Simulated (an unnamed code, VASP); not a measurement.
Ir in VASP and in the unnamed code

INCAR

```
  ALGO = Fast
  EDIFF = 1E-6
  ENCUT = 520
  GGA = PE
  ISIF = 2
  ISMEAR = 0
  LASPH = True
  LCHARG = True
  LELF = True
  LREAL = False
  LVHAR = True
  LWAVE = False
  NBANDS = 16
  NELM = 60
  PREC = Accurate
  SIGMA = 0.02
```

The input KPOINTS:

```
k-points
0
Gamma
  18 18 12
```

Contents of POSCAR:

```
Ir
1.0
    2.7513778946      0.0000000000      0.0000000000
   -1.3756889473      2.3827631521      0.0000000000
    0.0000000000      0.0000000000      4.4622900000
Ir
2
Direct
    0.6666666667      0.3333333333      0.7500000000
    0.3333333333      0.6666666667      0.2500000000
```

Input for the unnamed code:

```yaml
crystal:
  lattice:
    - [2.7513778946, 0.0, 0.0]
    - [-1.3756889473, 2.3827631521, 0.0]
    - [0.0, 0.0, 4.46229]
  atoms:
    - { symbol: Ir, position: [0.6666666667, 0.3333333333, 0.75] }
    - { symbol: Ir, position: [0.3333333333, 0.6666666667, 0.25] }
basis:
  ecutwfc: 420
kpoints:
  mp_grid: { grid: [18, 18, 12] }
hamiltonian:
  xc: pbe
scf:
  occupations: { method: gaussian, width: 0.02 }
output:
  forces: true
  stress: true
  eigenvalues: true
```

Alike in both runs: task single point; functional PBE; k mesh 18 × 18 × 12; occupations gaussian, width 0.02 eV; no spin polarisation.

|  | VASP | unnamed code |
| --- | --- | --- |
| version | VASP 6.6.1 | unnamed code |
| potentials or method | VASP PAW PBE potentials, release 64 (Ir) | scalar-relativistic, plane waves, PAW |
| plane-wave cutoff (eV) | 520 | 420 |
| valence electrons in the cell | 18 | 34 |

The unnamed code gave:

- gap on the k mesh at the Fermi level (eV): none
- pressure (GPa): -1.6

Q: Estimate VASP's values.

A: gap on the k mesh at the Fermi level (eV): none; pressure (GPa): -1.1.

A gap of «none» marks a metal or a gap that the smearing closes. VASP's potentials hold 18 valence electrons a cell and the unnamed code's 34, so a difference there can come from the potentials and not from the codes.

Neither program's run includes spin-orbit coupling.

Time and hardware:

|  | VASP | unnamed code |
| --- | --- | --- |
| wall time | not given | 6.2 s |
| run on | 1 core | 1 thread |
| processor | AMD EPYC 7R43 (Zen 3) | Arm Neoverse V1 |
| launch command | `mpirun -np 1 vasp_std > vasp.out` | `dft run input.yaml --threads 1 --pin off --max-ram 2560MiB --backend cpu --events-out ev --progress --plain --runs-dir out` |

Each time is that of a single run on a shared host, so it is rough. A time includes anything else that the run computed. The unnamed code was a development build.
